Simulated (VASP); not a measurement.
# FrCl (F-43m) in VASP: a series of runs

FrCl is run at these levels: PBEsol; tasks: single point.

All numbers are computed with VASP 6.6.1; they aren't measurements. Logs are shortened: lines on timing, memory, paths and dates and some standing lists are left out, and cuts for length are marked.

## 1. The cell of the first run

The structure is cubic, space group F-43m (No. 216). The conventional cell has a = 8.509 Å, b = 8.509 Å, c = 8.509 Å, α = 90.00°, β = 90.00°, γ = 90.00°. Within 4.8 Å of Fr (site symmetry -43m) lie 4 Cl at 3.68 Å. Cl (site symmetry -43m) has 4 Fr at 3.68 Å within 4.8 Å.

## 2. Single point, PBEsol

Input file INCAR:

```
SYSTEM = FrCl
  PREC = Accurate
  ENCUT = 520
  EDIFF = 1E-6
  ISMEAR = 0
  SIGMA = 0.05
  LREAL = .False.
  LASPH = .True.
  NELM = 100
  ALGO = Fast
  ISIF = 2
  LWAVE = .False.
  LCHARG = .True.
  GGA = PS
  LELF = .True.
  LVHAR = .True.
  NBANDS = 15
```

Input file KPOINTS:

```
regular mesh
0
Gamma
  4 4 4
  0 0 0
```

Input file POSCAR:

```
FrCl
1.0
    0.0000000000      4.2544269442      4.2544269442
    4.2544269442      0.0000000000      4.2544269442
    4.2544269442      4.2544269442      0.0000000000
Fr Cl
1 1
Direct
    0.0000000000      0.0000000000      0.0000000000
    0.2500000000      0.2500000000      0.2500000000
```

Potentials or basis: VASP PAW PBE potentials, release 64 (Fr_sv, Cl).

Started as:

```
$ cat potpaw_PBE.64/Fr_sv/POTCAR potpaw_PBE.64/Cl/POTCAR > POTCAR
$ mpirun -np 1 vasp_std > vasp.out
```

OUTCAR:

```text
SYSTEM = FrCl
   PREC = Accurate
   ENCUT = 520
   EDIFF = 1E-6
   ISMEAR = 0
   LREAL = .False.
   LASPH = .True.
   NELM = 100
   ISIF = 2
   GGA = PS

 ion  position               nearest neighbor table
   1  0.000  0.000  0.000-
   2  0.250  0.250  0.250-

  LATTYP: Found a face centered cubic cell.
 ALAT       =     8.5088538884

  Lattice vectors:

 A1 = (   0.0000000000,   4.2544269442,   4.2544269442)
 A2 = (   4.2544269442,   0.0000000000,   4.2544269442)
 A3 = (   4.2544269442,   4.2544269442,   0.0000000000)

Analysis of symmetry for initial positions (statically):
=====================================================================
 Subroutine PRICEL returns:
 Original cell was already a primitive cell.

 Routine SETGRP: Setting up the symmetry group for a
 face centered cubic supercell.

 Subroutine GETGRP returns: Found 24 space group operations
 (whereof 24 operations were pure point group operations)
 out of a pool of 48 trial point group operations.

The static configuration has the point symmetry T_d .

Analysis of symmetry for dynamics (positions and initial velocities):
=====================================================================
 Subroutine PRICEL returns:
 Original cell was already a primitive cell.

 Routine SETGRP: Setting up the symmetry group for a
 face centered cubic supercell.

 Subroutine GETGRP returns: Found 24 space group operations
 (whereof 24 operations were pure point group operations)
 out of a pool of 48 trial point group operations.

The dynamic configuration has the point symmetry T_d .

 Subroutine INISYM returns: Found 24 space group operations
 (whereof 24 operations are pure point group operations),
 and found     1 'primitive' translations

----------------------------------------------------------------------------------------

                                     Primitive cell

  volume of cell :     154.0115

  direct lattice vectors                    reciprocal lattice vectors
     0.000000000  4.254426944  4.254426944    -0.117524641  0.117524641  0.117524641
     4.254426944  0.000000000  4.254426944     0.117524641 -0.117524641  0.117524641
     4.254426944  4.254426944  0.000000000     0.117524641  0.117524641 -0.117524641

  length of vectors
     6.016668285  6.016668285  6.016668285     0.203558650  0.203558650  0.203558650

  position of ions in fractional coordinates (direct lattice)
     0.000000000  0.000000000  0.000000000
     0.250000000  0.250000000  0.250000000

  ion indices of the primitive-cell ions
   primitive index   ion index
                 1           1
                 2           2

----------------------------------------------------------------------------------------

 KPOINTS: regular mesh

Automatic generation of k-mesh.
 Grid dimensions read from file:
 generate k-points for:    4    4    4

 Generating k-lattice:

  Cartesian coordinates                     Fractional coordinates (reciprocal lattice)
    -0.029381160  0.029381160  0.029381160     0.250000000  0.000000000  0.000000000
     0.029381160 -0.029381160  0.029381160     0.000000000  0.250000000  0.000000000
     0.029381160  0.029381160 -0.029381160     0.000000000  0.000000000  0.250000000

  Length of vectors
     0.050889662  0.050889662  0.050889662

  Shift w.r.t. Gamma in fractional coordinates (k-lattice)
     0.000000000  0.000000000  0.000000000

 Subroutine IBZKPT returns following result:
 ===========================================

 Found      8 irreducible k-points:

 Following reciprocal coordinates:
            Coordinates               Weight
  0.000000  0.000000  0.000000      1.000000
  0.250000  0.000000  0.000000      8.000000
  0.500000  0.000000  0.000000      4.000000
  0.250000  0.250000  0.000000      6.000000
  0.500000  0.250000  0.000000     24.000000
 -0.250000  0.250000  0.000000     12.000000
  0.500000  0.500000  0.000000      3.000000
 -0.250000  0.500000  0.250000      6.000000
   k-points           NKPTS =      8   k-points in BZ     NKDIM =      8   number of bands    NBANDS=     15
   number of dos      NEDOS =    301   number of ions     NIONS =      2
   total plane-waves  NPLWV = 110592
   dimension x,y,z NGX =    48 NGY =   48 NGZ =   48
   dimension x,y,z NGXF=    96 NGYF=   96 NGZF=   96
   ions per type =               1   1
   NGX,Y,Z   is equivalent  to a cutoff of  13.26, 13.26, 13.26 a.u.
   NGXF,Y,Z  is equivalent  to a cutoff of  26.53, 26.53, 26.53 a.u.
 SYSTEM =  FrCl
   PREC   = accura    normal or accurate (medium, high low for compatibility)
   ISTART =      0    job   : 0-new  1-cont  2-samecut
   ICHARG =      2    charge: 1-file 2-atom 10-const
   ISPIN  =      1    spin polarized calculation?
   LNONCOLLINEAR =      F non collinear calculations
   LSORBIT =      F    spin-orbit coupling
   LASPH  =      T    aspherical Exc in radial PAW
   ENCUT  =  520.0 eV  38.22 Ry    6.18 a.u.  11.19 11.19 11.19*2*pi/ulx,y,z
   NELM   =    100;   NELMIN=  2; NELMDL= -5     # of ELM steps
   EDIFF  = 0.1E-05   stopping-criterion for ELM
   LREAL  =      F    real-space projection
   EDIFFG = 0.1E-04   stopping-criterion for IOM
   NSW    =      0    number of steps for IOM
   IBRION =     -1    ionic relax: 0-MD 1-quasi-New 2-CG
   NFREE  =      0    steps in history (QN), initial steepest desc. (CG)
   ISIF   =      2    stress and relaxation
   ISYM   =      2    0-nonsym 1-usesym 2-fastsym
   POTIM  = 0.5000    time-step for ionic-motion
   TEBEG  =    0.0;   TEEND  =   0.0 temperature during run
   PSTRESS=    0.0 pullay stress
   NELECT =      16.0000    total number of electrons
   NUPDOWN=      -1.0000    fix difference up-down
   EMIN   =  10.00;   EMAX   =-10.00  energy-range for DOS
   EFERMI =   0.00;   METHOD = LEGACY
   ISMEAR =     0;   SIGMA  =   0.05  broadening in eV -4-tet -1-fermi 0-gaus
   EFERMI_NEDOS =   21; number of points for ismear=-14 and -15
   IALGO  =     68    algorithm
   IMIX   =      4    mixing-type and parameters
     AMIX     =   0.40;   BMIX     =  1.00
     AMIX_MAG =   1.60;   BMIX_MAG =  1.00
  volume/ion in A,a.u.               =      77.01       519.66
  Fermi-wavevector in a.u.,A,eV,Ry     =   0.769598  1.454329  8.058467  0.592281
  Thomas-Fermi vector in A             =   1.870621
   LORBIT       =      0    0 simple, 1 ext, 2 COOP (PROOUT), +10 PAW based schemes
   GGA     = PS    functional components
   LHFCALC =     F    Hartree Fock is set to
   AEXX    =    0.0000 exact exchange contribution
   IVDW    =     0    specifies the selected vdW correction
   LEPSILON=     F    determine dielectric tensor
   LRPA    =     F    only Hartree local field effects (RPA)
 non-spin polarized calculation
 RMM-DIIS sequential band-by-band and
 Gauss-broadening in eV      SIGMA  =   0.05
  energy-cutoff  :      520.00
  volume of cell :      154.01
 maximum number of plane-waves:      4184
 NGX is ok and might be reduce to    48
   NGX = 23   NGY = 23   NGZ = 23

 number of electron      15.9999998 magnetization

 Free energy of the ion-electron system (eV)
  ---------------------------------------------------
  ext. energy  EPLUGINS =         0.00000000
  ---------------------------------------------------
  free energy    TOTEN  =        -6.24392154 eV

  energy without entropy =       -6.24392154  energy(sigma->0) =       -6.24392154

 E-fermi :  -2.7378     XC(G=0):  -5.1990

 val. band max:       -3.0024902573   @ k =  -0.2500   0.5000   0.2500
 cond. band min:       0.7966916008   @ k =   0.0000   0.0000   0.0000
 fundamental gap:      3.7991818581
 Fermi energy:        -2.7378273565

 k-point     1 :       0.0000    0.0000    0.0000
  band No.  band energies     occupation
      1     -24.7484      2.00000
      2     -14.6792      2.00000
      3      -8.4688      2.00000
      4      -8.4688      2.00000
      5      -8.4688      2.00000
      6      -3.1345      2.00000
      7      -3.1345      2.00000
      8      -3.1345      2.00000
      9       0.7967      0.00000
     10       4.4341      0.00000
     11       4.4341      0.00000
     12       4.8135      0.00000
     13       4.8135      0.00000
     14       4.8135      0.00000
     15       6.7647      0.00000

 k-point     2 :       0.2500    0.0000    0.0000
  band No.  band energies     occupation
      1     -24.7476      2.00000
      2     -14.6855      2.00000
      3      -8.4840      2.00000
      4      -8.4794      2.00000
      5      -8.4794      2.00000
      6      -3.1575      2.00000
      7      -3.1055      2.00000
      8      -3.1055      2.00000
      9       1.4408      0.00000
     10       4.1257      0.00000
     11       4.1257      0.00000
     12       4.2055      0.00000
     13       5.2395      0.00000
     14       5.2395      0.00000
     15       5.5107      0.00000

 k-point     3 :       0.5000    0.0000    0.0000
  band No.  band energies     occupation
      1     -24.7468      2.00000
      2     -14.6917      2.00000
      3      -8.5000      2.00000
      4      -8.4899      2.00000
      5      -8.4899      2.00000
      6      -3.1579      2.00000
      7      -3.0771      2.00000
      8      -3.0771      2.00000
      9       2.4183      0.00000
     10       3.2485      0.00000
     11       4.0915      0.00000
     12       4.0915      0.00000
     13       5.2956      0.00000
     14       5.2956      0.00000
     15       5.4532      0.00000
[... 55 lines left out ...]
 k-point     7 :       0.5000    0.5000    0.0000
  band No.  band energies     occupation
      1     -24.7463      2.00000
      2     -14.6959      2.00000
      3      -8.5200      2.00000
      4      -8.5200      2.00000
      5      -8.4615      2.00000
      6      -3.2704      2.00000
      7      -3.0029      2.00000
      8      -3.0029      2.00000
      9       2.8341      0.00000
     10       2.9443      0.00000
     11       4.3411      0.00000
     12       4.8109      0.00000
     13       5.2734      0.00000
     14       5.2734      0.00000
     15       5.4375      0.00000

 k-point     8 :      -0.2500    0.5000    0.2500
  band No.  band energies     occupation
      1     -24.7463      2.00000
      2     -14.6958      2.00000
      3      -8.5417      2.00000
      4      -8.5208      2.00000
      5      -8.4394      2.00000
      6      -3.2155      2.00000
      7      -3.0549      2.00000
      8      -3.0025      2.00000
      9       2.8494      0.00000
     10       3.0924      0.00000
     11       3.9780      0.00000
     12       4.6633      0.00000
     13       4.9043      0.00000
     14       5.2765      0.00000
     15       5.8438      0.00000

------------------------ aborting loop because EDIFF is reached ----------------------------------------

  FORCE on cell =-STRESS in cart. coord.  units (eV):
  Direction    XX          YY          ZZ          XY          YZ          ZX
  --------------------------------------------------------------------------------------
  -------------------------------------------------------------------------------------
  Total       -1.1739075     -1.1739075     -1.1739075      0.0000000      0.0000000      0.0000000
  in kB      -12.2121257    -12.2121257    -12.2121257      0.0000000      0.0000000      0.0000000
  external PRESSURE =     -12.2121257 kB  Pullay stress =       0.0000000 kB

 VOLUME and BASIS-vectors are now :
 -----------------------------------------------------------------------------
  energy-cutoff  :      520.00
  volume of cell :      154.01
      direct lattice vectors                 reciprocal lattice vectors
     0.000000000  4.254426944  4.254426944    -0.117524641  0.117524641  0.117524641
     4.254426944  0.000000000  4.254426944     0.117524641 -0.117524641  0.117524641
     4.254426944  4.254426944  0.000000000     0.117524641  0.117524641 -0.117524641

 POSITION                                       TOTAL-FORCE (eV/Angst)
 -----------------------------------------------------------------------------------
      0.00000      0.00000      0.00000        -0.000000      0.000000     -0.000000
      2.12721      2.12721      2.12721         0.000000     -0.000000      0.000000
 -----------------------------------------------------------------------------------
    total drift:                               -0.000000     -0.000000     -0.000000

  FREE ENERGIE OF THE ION-ELECTRON SYSTEM (eV)
  ---------------------------------------------------
  free  energy   TOTEN  =        -6.2439215432 eV

  energy  without entropy=       -6.2439215432  energy(sigma->0) =       -6.24392154
```

It took 60 s on 1 thread of Intel Xeon Platinum 8375C at 2.90GHz (Ice Lake), shared host; peak memory 0.33 GiB.

Results:

| Quantity | Value |
| --- | --- |
| Free energy | -6.2439 eV |
| Pressure | -1.2 GPa |
| Band gap on the k mesh | 3.80 eV (least direct gap 3.93 eV) |

Levels at points of the mesh, in eV from the valence-band top:
```tsv
k point	band 4	band 5	band 6	band 7	band 8	band 9	band 10	band 11	band 12	band 13
(0.00, 0.00, 0.00)	-5.47	-5.47	-0.13	-0.13	-0.13	3.80	7.44	7.44	7.82	7.82
(0.50, 0.00, 0.00)	-5.49	-5.49	-0.16	-0.07	-0.07	5.42	6.25	7.09	7.09	8.30
(0.50, 0.50, 0.00)	-5.52	-5.46	-0.27	0.00	0.00	5.84	5.95	7.34	7.81	8.28
```

Caveat: the PAW data sets were made with another functional, which shifts forces and pressure a little; spin-orbit coupling is left out, which moves the levels of the heavy elements. A k mesh can miss the band edges.

(Continued in part 2 of 2.)
